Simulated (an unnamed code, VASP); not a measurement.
**Si6Ru in VASP and in the unnamed code**

```
Si Ru
1.0
     3.86632    0.00748   -0.00310
     0.00748    3.85946    0.01448
    -0.00634    0.02961    7.87851
Si Ru
6 1
Direct
  0.98624 0.51682 0.50369
  0.50458 0.99201 0.49874
  0.98892 0.49686 0.80319
  0.49957 0.00669 0.81027
  0.02065 0.50280 0.19058
  0.48236 0.98854 0.18277
  0.01768 0.99627 0.01076
```

Change from the starting cell: cell x1, atoms moved at random (sigma 0.05 Å) and cell strained at random (1.5 %), then relaxed without symmetry.

Alike in both runs: task relaxation of cell and atoms; functional PBE; k mesh 6 × 6 × 4; occupations gaussian, width 0.2 eV; no spin polarisation.

|  | VASP | unnamed code |
| --- | --- | --- |
| version | VASP 6.6.1 | unnamed code |
| potentials or method | VASP PAW PBE potentials, release 64 (Si, Ru_pv) | scalar-relativistic, plane waves, PAW |
| plane-wave cutoff (eV) | 600 | 420 |
| valence electrons in the cell | 38 | 40 |

The unnamed code gave:

| Quantity | Value |
| --- | --- |
| gap on the k mesh at the Fermi level, each at its own relaxed structure (eV) | none |
| relaxed volume (Å³/atom) | 16.66 |
| relaxed length of the cell vector where the two differ most in proportion (Å) | 4.287 |

Q: Which values does VASP return?

A: gap on the k mesh at the Fermi level, each at its own relaxed structure (eV): none; relaxed volume (Å³/atom): 16.67; relaxed length of the cell vector where the two differ most in proportion (Å): 3.665.

A gap of «none» marks a metal or a gap that the smearing closes. VASP's potentials hold 38 valence electrons a cell and the unnamed code's 40, so a difference there can come from the potentials and not from the codes.

Cost of the runs:

- unnamed code: 5.1 min of wall time on 1 thread of an AMD EPYC 7R43 (Zen 3), started by `dft run input.yaml --threads 1 --pin off --max-ram 2560MiB --backend cpu --events-out ev --progress --plain --runs-dir out`.

Each run was timed once on a host shared with other jobs, which can slow it. The unnamed code's time covers its whole relaxation, of 11 steps. The unnamed code was a development build.
